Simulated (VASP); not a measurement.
# Yb2MnH6 in VASP: density of states with PBE

Aim: the density of states of Yb2MnH6 with PBE.

Everything below comes from runs of VASP 6.6.1. Logs are shortened: lines on timing, memory, paths and dates and some standing lists are left out, and cuts for length are marked.

## 1. The cell of the first run

The typed cell holds 9 atoms: a = 5.158 Å, b = 5.158 Å, c = 3.841 Å, α = 90.00°, β = 90.00°, γ = 120.00°.

## 2. Density of states, PBE, collinear spin, ferrimagnetic start

The input, POSCAR:

```
Yb2MnH6
1.0
    5.1578329800      0.0000000000      0.0000000000
   -2.5789164900      4.4668172400      0.0000000000
    0.0000000000      0.0000000000      3.8409393400
Yb Mn H
2 1 6
Direct
    0.3333000000      0.6667000000      0.2641000000
    0.6667000000      0.3333000000      0.7359000000
    0.0000000000      0.0000000000      0.0000000000
    0.8221000000      0.1779000000      0.2430000000
    0.8221000000      0.6442000000      0.2430000000
    0.3558000000      0.1779000000      0.2430000000
    0.1779000000      0.8221000000      0.7570000000
    0.6442000000      0.8221000000      0.7570000000
    0.1779000000      0.3558000000      0.7570000000
```

The input, INCAR.step1:

```
ALGO = Normal
EDIFF = 1E-6
ENCUT = 520
GGA = PE
ISIF = 2
ISMEAR = -1
ISPIN = 2
LASPH = True
LCHARG = True
LMAXMIX = 6
LREAL = False
LWAVE = False
MAGMOM = 0.01 0.01 1 -0.01 -0.01 -0.01 -0.01 -0.01 -0.01
NBANDS = 48
NELM = 150
PREC = Accurate
SIGMA = 0.1
```

The input, KPOINTS.step1:

```
k-points
0
Gamma
  4 4 5
```

The input, INCAR.step2:

```
ALGO = Normal
EDIFF = 1E-6
ENCUT = 520
GGA = PE
ICHARG = 11
ISIF = 2
ISMEAR = -5
ISPIN = 2
LASPH = True
LCHARG = False
LMAXMIX = 6
LORBIT = 11
LREAL = False
LWAVE = False
MAGMOM = 0.01 0.01 1 -0.01 -0.01 -0.01 -0.01 -0.01 -0.01
NBANDS = 48
NEDOS = 1001
NELM = 150
PREC = Accurate
SIGMA = 0.1
```

The input, KPOINTS.step2:

```
k-points
0
Gamma
  6 6 8
```

Potentials or basis: VASP PAW PBE potentials, release 64 (Yb, Mn_pv, H).

On the command line:

```bash
cat potpaw_PBE.64/Yb/POTCAR potpaw_PBE.64/Mn_pv/POTCAR potpaw_PBE.64/H/POTCAR > POTCAR
cp INCAR.step1 INCAR
cp KPOINTS.step1 KPOINTS
mpirun -np 1 vasp_std > vasp.out
cp INCAR.step2 INCAR
cp KPOINTS.step2 KPOINTS
mpirun -np 1 vasp_std > vasp.out
```

OUTCAR:

```text
EDIFF = 1E-6
   ENCUT = 520
   GGA = PE
   ICHARG = 11
   ISIF = 2
   ISMEAR = -5
   ISPIN = 2
   LASPH = True
   LORBIT = 11
   LREAL = False
   NELM = 150
   PREC = Accurate

 ion  position               nearest neighbor table
   1  0.333  0.667  0.264-   7 2.35   8 2.35   9 2.35   3 3.15   3 3.15   3 3.15   2 3.49   2 3.49
                             2 3.49   2 3.60   2 3.60   2 3.60
   2  0.667  0.333  0.736-   4 2.35   6 2.35   5 2.35   3 3.15   3 3.15   3 3.15   1 3.49   1 3.49
                             1 3.49   1 3.60   1 3.60   1 3.60
   3  0.000  0.000  0.000-   4 1.84   6 1.84   7 1.84   8 1.84   5 1.84   9 1.84   1 3.15   2 3.15
                             2 3.15   1 3.15   2 3.15   1 3.15
   4  0.822  0.178  0.243-   3 1.84   2 2.35
   5  0.822  0.644  0.243-   3 1.84   2 2.35
   6  0.356  0.178  0.243-   3 1.84   2 2.35
   7  0.178  0.822  0.757-   3 1.84   1 2.35
   8  0.644  0.822  0.757-   3 1.84   1 2.35
   9  0.178  0.356  0.757-   3 1.84   1 2.35

  LATTYP: Found a hexagonal cell.
 ALAT       =     5.1578329800
 C/A-ratio  =     0.7446808291

  Lattice vectors:

 A1 = (   5.1578329800,   0.0000000000,   0.0000000000)
 A2 = (  -2.5789164900,   4.4668172400,   0.0000000000)
 A3 = (   0.0000000000,   0.0000000000,   3.8409393400)

Analysis of symmetry for initial positions (statically):
=====================================================================
 Subroutine PRICEL returns:
 Original cell was already a primitive cell.

 Routine SETGRP: Setting up the symmetry group for a
 hexagonal supercell.

 Subroutine GETGRP returns: Found  4 space group operations
 (whereof  4 operations were pure point group operations)
 out of a pool of 24 trial point group operations.

The static configuration has the point symmetry C_2h.

Analysis of symmetry for dynamics (positions and initial velocities):
=====================================================================
 Subroutine PRICEL returns:
 Original cell was already a primitive cell.

 Routine SETGRP: Setting up the symmetry group for a
 hexagonal supercell.

 Subroutine GETGRP returns: Found  4 space group operations
 (whereof  4 operations were pure point group operations)
 out of a pool of 24 trial point group operations.

The dynamic configuration has the point symmetry C_2h.

Analysis of structural, dynamic, and magnetic symmetry:
[... 172 lines left out ...]

  energy without entropy =      -39.33321500  energy(sigma->0) =      -39.33321500

 E-fermi :   2.9943     XC(G=0): -10.8243

 val. band max:        2.9597936400   @ k =   0.5000   0.5000   0.0000
 cond. band min:       2.9520867613   @ k =   0.5000   0.5000   0.1250
 fundamental gap:     -0.0077068787
 Fermi energy:         2.9942848173

 spin component 1

 k-point     1 :       0.0000    0.0000    0.0000
  band No.  band energies     occupation
      1     -48.5708      1.00000
      2     -48.5387      1.00000
      3     -45.4155      1.00000
      4     -45.1141      1.00000
      5     -45.1141      1.00000
      6     -21.0121      1.00000
[... 1141 lines left out ...]
     44       9.0504      0.00000
     45       9.8030      0.00000

 [... further k-points ...]

 spin component 2

 k-point     1 :       0.0000    0.0000    0.0000
  band No.  band energies     occupation
      1     -48.5743      1.00000
      2     -48.5420      1.00000
      3     -44.1137      1.00000
      4     -44.1137      1.00000
      5     -43.8996      1.00000
      6     -21.0243      1.00000
[... 1141 lines left out ...]
     44       9.0914      0.00000
     45       9.8083      0.00000

 [... further k-points ...]

 [bands above 45 left out]

------------------------ aborting loop because EDIFF is reached ----------------------------------------

  FORCE on cell =-STRESS in cart. coord.  units (eV):
  Direction    XX          YY          ZZ          XY          YZ          ZX
  --------------------------------------------------------------------------------------
  -------------------------------------------------------------------------------------
  Total      -67.2505327    -67.2506230    -60.2768590     -0.0000038      0.0009510     -0.0016474
  in kB    -1217.5965370  -1217.5981713  -1091.3355150     -0.0000693      0.0172184     -0.0298272
  external PRESSURE =   -1175.5100745 kB  Pullay stress =       0.0000000 kB

 VOLUME and BASIS-vectors are now :
 -----------------------------------------------------------------------------
  energy-cutoff  :      520.00
  volume of cell :       88.49
      direct lattice vectors                 reciprocal lattice vectors
     5.157832980  0.000000000  0.000000000     0.193879872  0.111936525  0.000000000
    -2.578916490  4.466817240  0.000000000     0.000000000  0.223873050  0.000000000
     0.000000000  0.000000000  3.840939340     0.000000000  0.000000000  0.260352979

 POSITION                                       TOTAL-FORCE (eV/Angst)
 -----------------------------------------------------------------------------------
     -0.00026      2.97803      1.01439         0.001299     -0.000750     -0.320750
      2.57917      1.48879      2.82655        -0.001299      0.000750      0.320750
      0.00000      0.00000      0.00000         0.000000      0.000000     -0.000000
      3.78147      0.79465      0.93335         0.434581     -0.250905     -0.470277
      2.57892      2.87752      0.93335         0.000226      0.501767     -0.470098
      1.37637      0.79465      0.93335        -0.434430     -0.251079     -0.470098
     -1.20255      3.67217      2.90759        -0.434581      0.250905      0.470277
      1.20255      3.67217      2.90759         0.434430      0.251079      0.470098
      0.00000      1.58929      2.90759        -0.000226     -0.501767      0.470098
 -----------------------------------------------------------------------------------
    total drift:                               -0.000000      0.000000     -0.000000

  FREE ENERGIE OF THE ION-ELECTRON SYSTEM (eV)
  ---------------------------------------------------
  free  energy   TOTEN  =       -39.3332150009 eV

  energy  without entropy=      -39.3332150009  energy(sigma->0) =      -39.33321500

 total charge

# of ion       s       p       d       f       tot
--------------------------------------------------
    1        2.115   6.029   0.378  13.678  22.198
    2        2.115   6.029   0.378  13.678  22.198
    3        0.265   6.245   5.015   0.000  11.525
    4        0.524   0.008   0.000   0.000   0.533
    5        0.524   0.008   0.000   0.000   0.532
    6        0.524   0.008   0.000   0.000   0.532
    7        0.524   0.008   0.000   0.000   0.533
    8        0.524   0.008   0.000   0.000   0.532
    9        0.524   0.008   0.000   0.000   0.532
--------------------------------------------------
tot          7.640  18.352   5.770  27.355  59.117

 magnetization (x)

# of ion       s       p       d       f       tot
--------------------------------------------------
    1       -0.003  -0.005  -0.018   0.004  -0.023
    2       -0.003  -0.005  -0.018   0.004  -0.023
    3        0.011   0.008   1.067   0.000   1.085
    4       -0.005   0.000   0.000   0.000  -0.005
    5       -0.005   0.000   0.000   0.000  -0.005
    6       -0.005   0.000   0.000   0.000  -0.005
    7       -0.005   0.000   0.000   0.000  -0.005
    8       -0.005   0.000   0.000   0.000  -0.005
    9       -0.005   0.000   0.000   0.000  -0.005
--------------------------------------------------
tot         -0.027  -0.003   1.032   0.007   1.009
```

OUTCAR.step1:

```text
EDIFF = 1E-6
   ENCUT = 520
   GGA = PE
   ISIF = 2
[... 2580 lines left out ...]
      1.37637      0.79465      0.93335        -0.467738     -0.270264     -0.487115
     -1.20255      3.67217      2.90759        -0.467905      0.270145      0.487119
      1.20255      3.67217      2.90759         0.467738      0.270264      0.487115
      0.00000      1.58929      2.90759        -0.000186     -0.540205      0.487115
 -----------------------------------------------------------------------------------
    total drift:                               -0.000000     -0.000000      0.000000

  FREE ENERGIE OF THE ION-ELECTRON SYSTEM (eV)
  ---------------------------------------------------
  free  energy   TOTEN  =       -39.4107992602 eV

  energy  without entropy=      -39.1969998110  energy(sigma->0) =      -39.30389954
```

Run time: 25 min. Hardware: 1 thread of Intel Xeon 6975P-C (Granite Rapids), shared host; peak memory 0.67 GiB.

Results:

* Net moment: 1.04 μB per cell
* Site moments: Yb -0.02; Mn +1.08; H -0.01 μB
* Valence electrons inside the program's atomic spheres: Yb 22.20; Mn 11.53; H 0.53

Caveat: spin-orbit coupling is left out, which moves the levels of the heavy elements; without U or exact exchange the f levels are misplaced, which can close gaps and shift moments and volumes; tetrahedron occupations give inexact forces and stress in metals. The state reached can hang on the start; a lower one may exist.
